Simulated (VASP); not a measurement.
# CdTe (F-43m) in VASP: single point with PBE

Aim: the single point of CdTe with PBE.

Program: VASP 6.6.1. These are calculated values, not measurements. Logs are shortened: lines on timing, memory, paths and dates and some standing lists are left out, and cuts for length are marked.

### Step 1. The cell of the first run

The structure is cubic, space group F-43m (No. 216). The conventional cell has a = 6.618 Å, b = 6.618 Å, c = 6.618 Å, α = 90.00°, β = 90.00°, γ = 90.00°. Cd (site symmetry -43m) has 4 Te at 2.87 Å within 3.8 Å. Te (site symmetry -43m) has 4 Cd at 2.87 Å within 3.8 Å.

### Step 2. Single point, PBE

The input, INCAR:

```
SYSTEM = CdTe
PREC     = Accurate       ! precision mode
ENCUT    = 500            ! plane-wave cutoff, eV
EDIFF    = 1E-6           ! SCF threshold, eV
ISMEAR   = 0              ! smearing method
SIGMA    = 0.02           ! smearing width, eV
LREAL    = .FALSE.        ! projectors in reciprocal space
LASPH    = .TRUE.         ! aspherical terms in the spheres
NELM     = 120            ! most SCF steps
ALGO     = Normal         ! electronic algorithm
ISIF     = 2              ! what is computed and relaxed
LWAVE    = .FALSE.        ! write WAVECAR
LCHARG   = .FALSE.        ! write CHGCAR
GGA      = PE             ! functional
NBANDS   = 16             ! bands
GGA_COMPAT= .FALSE.
```

The input, KPOINTS:

```
Automatic mesh
0
G
  10 10 10
  0 0 0
```

The input, POSCAR:

```
CdTe
1.0
    0.0000000000      3.3092233058      3.3092233058
    3.3092233058      0.0000000000      3.3092233058
    3.3092233058      3.3092233058      0.0000000000
Cd Te
1 1
Direct
    0.0000000000      0.0000000000      0.0000000000
    0.2500000000      0.2500000000      0.2500000000
```

Potentials or basis: VASP PAW PBE potentials, release 64 (Cd, Te).

Run with:

```console
> cat potpaw_PBE.64/Cd/POTCAR potpaw_PBE.64/Te/POTCAR > POTCAR
> mpirun -np 1 vasp_std > vasp.out
```

OUTCAR:

```text
SYSTEM = CdTe
   PREC = Accurate
   ENCUT = 500
   EDIFF = 1E-6
   ISMEAR = 0
   LREAL = .FALSE.
   LASPH = .TRUE.
   NELM = 120
   ISIF = 2
   GGA = PE

 ion  position               nearest neighbor table
   1  0.000  0.000  0.000-   2 2.87   2 2.87   2 2.87   2 2.87
   2  0.250  0.250  0.250-   1 2.87   1 2.87   1 2.87   1 2.87

  LATTYP: Found a face centered cubic cell.
 ALAT       =     6.6184466116

  Lattice vectors:

 A1 = (   0.0000000000,   3.3092233058,   3.3092233058)
 A2 = (   3.3092233058,   0.0000000000,   3.3092233058)
 A3 = (   3.3092233058,   3.3092233058,   0.0000000000)

Analysis of symmetry for initial positions (statically):
=====================================================================
 Subroutine PRICEL returns:
 Original cell was already a primitive cell.

 Routine SETGRP: Setting up the symmetry group for a
 face centered cubic supercell.

 Subroutine GETGRP returns: Found 24 space group operations
 (whereof 24 operations were pure point group operations)
 out of a pool of 48 trial point group operations.

The static configuration has the point symmetry T_d .

Analysis of symmetry for dynamics (positions and initial velocities):
=====================================================================
 Subroutine PRICEL returns:
 Original cell was already a primitive cell.

 Routine SETGRP: Setting up the symmetry group for a
 face centered cubic supercell.

 Subroutine GETGRP returns: Found 24 space group operations
 (whereof 24 operations were pure point group operations)
 out of a pool of 48 trial point group operations.

The dynamic configuration has the point symmetry T_d .

 Subroutine INISYM returns: Found 24 space group operations
 (whereof 24 operations are pure point group operations),
 and found     1 'primitive' translations

----------------------------------------------------------------------------------------

                                     Primitive cell

  volume of cell :      72.4783

  direct lattice vectors                    reciprocal lattice vectors
     0.000000000  3.309223306  3.309223306    -0.151092856  0.151092856  0.151092856
     3.309223306  0.000000000  3.309223306     0.151092856 -0.151092856  0.151092856
     3.309223306  3.309223306  0.000000000     0.151092856  0.151092856 -0.151092856

  length of vectors
     4.679948480  4.679948480  4.679948480     0.261700503  0.261700503  0.261700503

  position of ions in fractional coordinates (direct lattice)
     0.000000000  0.000000000  0.000000000
     0.250000000  0.250000000  0.250000000

  ion indices of the primitive-cell ions
   primitive index   ion index
                 1           1
                 2           2

----------------------------------------------------------------------------------------

 KPOINTS: Automatic mesh

Automatic generation of k-mesh.
 Grid dimensions read from file:
 generate k-points for:   10   10   10

 Generating k-lattice:

  Cartesian coordinates                     Fractional coordinates (reciprocal lattice)
    -0.015109286  0.015109286  0.015109286     0.100000000  0.000000000  0.000000000
     0.015109286 -0.015109286  0.015109286     0.000000000  0.100000000  0.000000000
     0.015109286  0.015109286 -0.015109286     0.000000000  0.000000000  0.100000000

  Length of vectors
     0.026170050  0.026170050  0.026170050

  Shift w.r.t. Gamma in fractional coordinates (k-lattice)
     0.000000000  0.000000000  0.000000000

 Subroutine IBZKPT returns following result:
 ===========================================

 Found     47 irreducible k-points:

 Following reciprocal coordinates:
            Coordinates               Weight
  0.000000  0.000000  0.000000      1.000000
  0.100000  0.000000  0.000000      8.000000
  0.200000  0.000000  0.000000      8.000000
  0.300000  0.000000  0.000000      8.000000
  0.400000  0.000000  0.000000      8.000000
  0.500000  0.000000  0.000000      4.000000
[... 16 lines left out ...]
  0.300000  0.300000  0.000000      6.000000
  0.400000  0.300000  0.000000     24.000000
 [... further k-points ...]
   k-points           NKPTS =     47   k-points in BZ     NKDIM =     47   number of bands    NBANDS=     16
   number of dos      NEDOS =    301   number of ions     NIONS =      2
   total plane-waves  NPLWV =  46656
   dimension x,y,z NGX =    36 NGY =   36 NGZ =   36
   dimension x,y,z NGXF=    72 NGYF=   72 NGZF=   72
   ions per type =               1   1
   NGX,Y,Z   is equivalent  to a cutoff of  12.79, 12.79, 12.79 a.u.
   NGXF,Y,Z  is equivalent  to a cutoff of  25.58, 25.58, 25.58 a.u.
 SYSTEM =  CdTe
   PREC   = accura    normal or accurate (medium, high low for compatibility)
   ISTART =      0    job   : 0-new  1-cont  2-samecut
   ICHARG =      2    charge: 1-file 2-atom 10-const
   ISPIN  =      1    spin polarized calculation?
   LNONCOLLINEAR =      F non collinear calculations
   LSORBIT =      F    spin-orbit coupling
   LASPH  =      T    aspherical Exc in radial PAW
   ENCUT  =  500.0 eV  36.75 Ry    6.06 a.u.   8.53  8.53  8.53*2*pi/ulx,y,z
   NELM   =    120;   NELMIN=  2; NELMDL= -5     # of ELM steps
   EDIFF  = 0.1E-05   stopping-criterion for ELM
   LREAL  =      F    real-space projection
   EDIFFG = 0.1E-04   stopping-criterion for IOM
   NSW    =      0    number of steps for IOM
   IBRION =     -1    ionic relax: 0-MD 1-quasi-New 2-CG
   NFREE  =      0    steps in history (QN), initial steepest desc. (CG)
   ISIF   =      2    stress and relaxation
   ISYM   =      2    0-nonsym 1-usesym 2-fastsym
   POTIM  = 0.5000    time-step for ionic-motion
   TEBEG  =    0.0;   TEEND  =   0.0 temperature during run
   PSTRESS=    0.0 pullay stress
   NELECT =      18.0000    total number of electrons
   NUPDOWN=      -1.0000    fix difference up-down
   EMIN   =  10.00;   EMAX   =-10.00  energy-range for DOS
   EFERMI =   0.00;   METHOD = LEGACY
   ISMEAR =     0;   SIGMA  =   0.02  broadening in eV -4-tet -1-fermi 0-gaus
   EFERMI_NEDOS =   21; number of points for ismear=-14 and -15
   IALGO  =     38    algorithm
   IMIX   =      4    mixing-type and parameters
     AMIX     =   0.40;   BMIX     =  1.00
     AMIX_MAG =   1.60;   BMIX_MAG =  1.00
  volume/ion in A,a.u.               =      36.24       244.55
  Fermi-wavevector in a.u.,A,eV,Ry     =   1.029034  1.944592 14.407350  1.058910
  Thomas-Fermi vector in A             =   2.163061
   LORBIT       =      0    0 simple, 1 ext, 2 COOP (PROOUT), +10 PAW based schemes
   GGA     = PE    functional components
   LHFCALC =     F    Hartree Fock is set to
   AEXX    =    0.0000 exact exchange contribution
   IVDW    =     0    specifies the selected vdW correction
   LEPSILON=     F    determine dielectric tensor
   LRPA    =     F    only Hartree local field effects (RPA)
 non-spin polarized calculation
 Gauss-broadening in eV      SIGMA  =   0.02
  energy-cutoff  :      500.00
  volume of cell :       72.48
 maximum number of plane-waves:      1855
 NGX is ok and might be reduce to    36

 number of electron      18.0000006 magnetization

 Free energy of the ion-electron system (eV)
  ---------------------------------------------------
  ext. energy  EPLUGINS =         0.00000000
  ---------------------------------------------------
  free energy    TOTEN  =        -4.81278290 eV

  energy without entropy =       -4.81278290  energy(sigma->0) =       -4.81278290

 E-fermi :   1.9048     XC(G=0):  -8.3090

 val. band max:        1.7954759810   @ k =   0.0000   0.0000   0.0000
 cond. band min:       2.3783946899   @ k =   0.0000   0.0000   0.0000
 fundamental gap:      0.5829187089
 Fermi energy:         1.9048249475

 k-point     1 :       0.0000    0.0000    0.0000
  band No.  band energies     occupation
      1      -9.0380      2.00000
      2      -6.2925      2.00000
      3      -6.2925      2.00000
      4      -6.2925      2.00000
      5      -6.0758      2.00000
      6      -6.0758      2.00000
[... 8 lines left out ...]
     15      11.0424      0.00000
     16      11.0424      0.00000

 k-point     2 :       0.1000    0.0000    0.0000
  band No.  band energies     occupation
      1      -9.0053      2.00000
      2      -6.2865      2.00000
      3      -6.2865      2.00000
      4      -6.2656      2.00000
      5      -6.0763      2.00000
      6      -6.0763      2.00000
[... 8 lines left out ...]
     15      10.5343      0.00000
     16      10.5343      0.00000

 k-point     3 :       0.2000    0.0000    0.0000
  band No.  band energies     occupation
      1      -8.9196      2.00000
      2      -6.2715      2.00000
      3      -6.2715      2.00000
      4      -6.1798      2.00000
      5      -6.0765      2.00000
      6      -6.0765      2.00000
[... 8 lines left out ...]
     15      10.1711      0.00000
     16      10.2025      0.00000

 k-point     4 :       0.3000    0.0000    0.0000
  band No.  band energies     occupation
      1      -8.8140      2.00000
      2      -6.2550      2.00000
      3      -6.2550      2.00000
      4      -6.0745      2.00000
      5      -6.0745      2.00000
      6      -6.0316      2.00000
[... 8 lines left out ...]
     15      10.3926      0.00000
     16      10.3926      0.00000
[... 324 lines left out ...]
 k-point    22 :      -0.2000    0.2000    0.0000
  band No.  band energies     occupation
      1      -8.7787      2.00000
      2      -6.2470      2.00000
      3      -6.2365      2.00000
      4      -6.0837      2.00000
      5      -6.0828      2.00000
      6      -5.9785      2.00000
[... 8 lines left out ...]
     15      11.2061      0.00000
     16      11.8688      0.00000

 k-point    23 :       0.3000    0.3000    0.0000
  band No.  band energies     occupation
      1      -8.7426      2.00000
      2      -6.2076      2.00000
      3      -6.2076      2.00000
      4      -6.1412      2.00000
      5      -6.0590      2.00000
      6      -5.9630      2.00000
[... 8 lines left out ...]
     15      11.7849      0.00000
     16      13.0227      0.00000

 k-point    24 :       0.4000    0.3000    0.0000
  band No.  band energies     occupation
      1      -8.6778      2.00000
      2      -6.1971      2.00000
      3      -6.1909      2.00000
      4      -6.1348      2.00000
      5      -6.0567      2.00000
      6      -5.8400      2.00000
[... 8 lines left out ...]
     15      12.1640      0.00000
     16      13.2160      0.00000

 [... further k-points ...]

------------------------ aborting loop because EDIFF is reached ----------------------------------------

  FORCE on cell =-STRESS in cart. coord.  units (eV):
  Direction    XX          YY          ZZ          XY          YZ          ZX
  --------------------------------------------------------------------------------------
  -------------------------------------------------------------------------------------
  Total        0.0493765      0.0493765      0.0493765      0.0000000      0.0000000      0.0000000
  in kB        1.0914966      1.0914966      1.0914966      0.0000000      0.0000000      0.0000000
  external PRESSURE =       1.0914966 kB  Pullay stress =       0.0000000 kB

 VOLUME and BASIS-vectors are now :
 -----------------------------------------------------------------------------
  energy-cutoff  :      500.00
  volume of cell :       72.48
      direct lattice vectors                 reciprocal lattice vectors
     0.000000000  3.309223306  3.309223306    -0.151092856  0.151092856  0.151092856
     3.309223306  0.000000000  3.309223306     0.151092856 -0.151092856  0.151092856
     3.309223306  3.309223306  0.000000000     0.151092856  0.151092856 -0.151092856

 POSITION                                       TOTAL-FORCE (eV/Angst)
 -----------------------------------------------------------------------------------
      0.00000      0.00000      0.00000         0.000000      0.000000      0.000000
      1.65461      1.65461      1.65461        -0.000000     -0.000000     -0.000000
 -----------------------------------------------------------------------------------
    total drift:                                0.000000      0.000000     -0.000000

  FREE ENERGIE OF THE ION-ELECTRON SYSTEM (eV)
  ---------------------------------------------------
  free  energy   TOTEN  =        -4.8127828987 eV

  energy  without entropy=       -4.8127828987  energy(sigma->0) =       -4.81278290
```

Wall time 42 s (1 thread of Intel Xeon 8481C, shared host); peak memory 0.23 GiB.

Results:

```
Free energy            : -4.8128 eV
Pressure               : 0.1 GPa
Band gap on the k mesh : 0.58 eV
```

Caveat: semilocal functionals underestimate gaps, and a narrow one can read as zero; spin-orbit coupling is left out, which moves the levels of the heavy elements.
